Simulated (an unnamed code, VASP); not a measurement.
## Sr2V in VASP and in the unnamed code

The input INCAR:

```
SYSTEM = Sr2V
PREC = Accurate
ENCUT = 520
EDIFF = 1E-6
ISMEAR = 0
SIGMA = 0.1
LREAL = .False.
LASPH = .True.
NELM = 150
ALGO = Fast
ISIF = 2
LWAVE = .False.
LCHARG = .False.
ISPIN = 2
MAGMOM = 0 0 2
LORBIT = 11
LMAXMIX = 4
GGA = PE
NBANDS = 28
```

Contents of KPOINTS:

```
regular mesh
0
Gamma
  4 4 4
  0 0 0
```

Contents of POSCAR:

```
Sr2V
1.0
    0.0000000000      3.5827003500      3.5827003500
    3.5827003500      0.0000000000      3.5827003500
    3.5827003500      3.5827003500      0.0000000000
Sr V
2 1
Direct
    0.2500000000      0.2500000000      0.2500000000
    0.7500000000      0.7500000000      0.7500000000
    0.0000000000      0.0000000000      0.0000000000
```

Input for the unnamed code:

```yaml
crystal:
  lattice:
    - [0.0, 3.58270035, 3.58270035]
    - [3.58270035, 0.0, 3.58270035]
    - [3.58270035, 3.58270035, 0.0]
  atoms:
    - { symbol: Sr, position: [0.25, 0.25, 0.25] }
    - { symbol: Sr, position: [0.75, 0.75, 0.75] }
    - { symbol: V, position: [0.0, 0.0, 0.0], spin: 2.0 }
basis:
  ecutwfc: 420
kpoints:
  mp_grid: { grid: [4, 4, 4] }
hamiltonian:
  xc: pbe
scf:
  occupations: { method: gaussian, width: 0.1 }
  lower_state_search: "off"
output:
  forces: true
  stress: true
  eigenvalues: true
  populations: true
magnetization:
  spin_polarized: true
```

Change from the starting cell: species swapped into the Mg2Sn type (Fm-3m, No. 225).

Alike in both runs: task single point; functional PBE; k mesh 4 × 4 × 4; occupations gaussian, width 0.1 eV; collinear spin.

```csv
,VASP,unnamed code
version,VASP 6.6.1,unnamed code
potentials or method,"VASP PAW PBE potentials, release 64 (Sr_sv, V_sv)","scalar-relativistic, plane waves, PAW"
plane-wave cutoff (eV),520,420
valence electrons in the cell,33,33
```

The unnamed code gave:

```
gap on the k mesh at the Fermi level (eV)                     : none
pressure (GPa)                                                : 9.7
net moment per atom (μB)                                      : 1.57
size of the moment on the site where the two differ most (μB) : 3.36
```

Problem. Which values does VASP return?

Solution. gap on the k mesh at the Fermi level (eV): none; pressure (GPa): 9.9; net moment per atom (μB): 1.56; size of the moment on the site where the two differ most (μB): 3.14.

Site moments also hang on the region over which each program counts them. A gap of «none» marks a metal or a gap that the smearing closes.

The k mesh is coarse, so the values compare programs but aren't converged.

Run times:

- unnamed code: 2.8 s of wall time on 1 thread of an Arm Neoverse V2, started by `dft run input.yaml --threads 1 --pin off --max-ram 2560MiB --backend cpu --events-out ev --progress --plain --runs-dir out`.

Each run was timed once on a host shared with other jobs, which can slow it. A run may also have computed things that aren't shown. The unnamed code was a development build.
